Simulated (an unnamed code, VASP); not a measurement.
One calculation of GaN, two programs

The input POSCAR:

```
GaN
1.0
    3.1830984331      0.1193661913      0.0000000000
   -1.4881750626      2.6969610102      0.0000000000
    0.0000000000      0.0000000000      5.1835962460
Ga N
2 2
Direct
    0.3333333333      0.6666666667      0.9991101048
    0.6666666667      0.3333333333      0.4991101048
    0.3333333333      0.6666666667      0.3758898952
    0.6666666667      0.3333333333      0.8758898952
```

Contents of INCAR.step1:

```
  PREC = Accurate
  ENCUT = 520
  ISMEAR = 0
  SIGMA = 0.05
  LREAL = F
  LASPH = T
  NELM = 100
  NBANDS = 26
  GGA = PE
  ALGO = Normal
  EDIFF = 1E-4
  LWAVE = T
  LCHARG = F
```

The input INCAR.step2:

```
  PREC = Accurate
  ENCUT = 520
  EDIFF = 1E-6
  ISMEAR = 0
  SIGMA = 0.05
  LREAL = F
  LASPH = T
  NELM = 100
  ALGO = Normal
  ISIF = 2
  LWAVE = F
  LCHARG = F
  METAGGA = R2SCAN
  LMIXTAU = T
  NBANDS = 26
  ISTART = 1
```

KPOINTS

```
Automatic mesh
0
Gamma
  12 12 6
```

Input for the unnamed code:

```yaml
crystal:
  lattice:
    - [3.1830984331, 0.1193661913, 0.0]
    - [-1.4881750626, 2.6969610102, 0.0]
    - [0.0, 0.0, 5.183596246]
  atoms:
    - { symbol: Ga, position: [0.3333333333, 0.6666666667, 0.9991101048] }
    - { symbol: Ga, position: [0.6666666667, 0.3333333333, 0.4991101048] }
    - { symbol: "N", position: [0.3333333333, 0.6666666667, 0.3758898952] }
    - { symbol: "N", position: [0.6666666667, 0.3333333333, 0.8758898952] }
basis:
  ecutwfc: 500
kpoints:
  mp_grid: { grid: [12, 12, 6] }
hamiltonian:
  xc: r2scan
scf:
  occupations: { method: gaussian, width: 0.05 }
output:
  forces: true
  stress: true
  eigenvalues: true
```

Change from the starting cell: strain +0.0750 x Voigt [0, 0, 0, 0, 0, 1], atoms carried along.

Alike in both runs: task single point; functional r2SCAN; k mesh 12 × 12 × 6; occupations gaussian, width 0.05 eV; no spin polarisation.

|  | VASP | unnamed code |
| --- | --- | --- |
| version | VASP 6.6.1 | unnamed code |
| potentials or method | VASP PAW PBE potentials, release 64 (Ga_d, N), cutoff 520 eV | scalar-relativistic, plane waves, PAW |
| valence electrons in the cell | 36 | 36 |

|  | VASP | unnamed code | unnamed code less VASP |
| --- | --- | --- | --- |
| gap on the k mesh at the Fermi level (eV) | 2.13 | 2.14 | +0.009 |
| least direct gap on the mesh (eV) | 2.13 | 2.14 | +0.009 |
| pressure (GPa) | 2.0 | 1.0 | -1.07 |
| traceless stress, the component that is largest in VASP (GPa) | -12.14 | -12.03 | +0.114 |
| rms of the force components (eV/Å) | 0.412 | 0.396 | -0.0163 |

VASP's potentials were made for PBE, not for r2SCAN. Atom by atom the forces differ by 0.017 eV/Å (rms over components). The functional is the same, so the differences come from potentials, cutoffs and numerics.

How long it took:

- unnamed code: 62 s of wall time on 1 thread of an Arm Neoverse V2, started by `dft run input.yaml --threads 1 --pin off --max-ram 2560MiB --backend cpu --events-out ev --progress --plain --runs-dir out`.

Each time is that of a single run on a shared host, so it is rough. A time includes anything else that the run computed. The unnamed code was a development build.
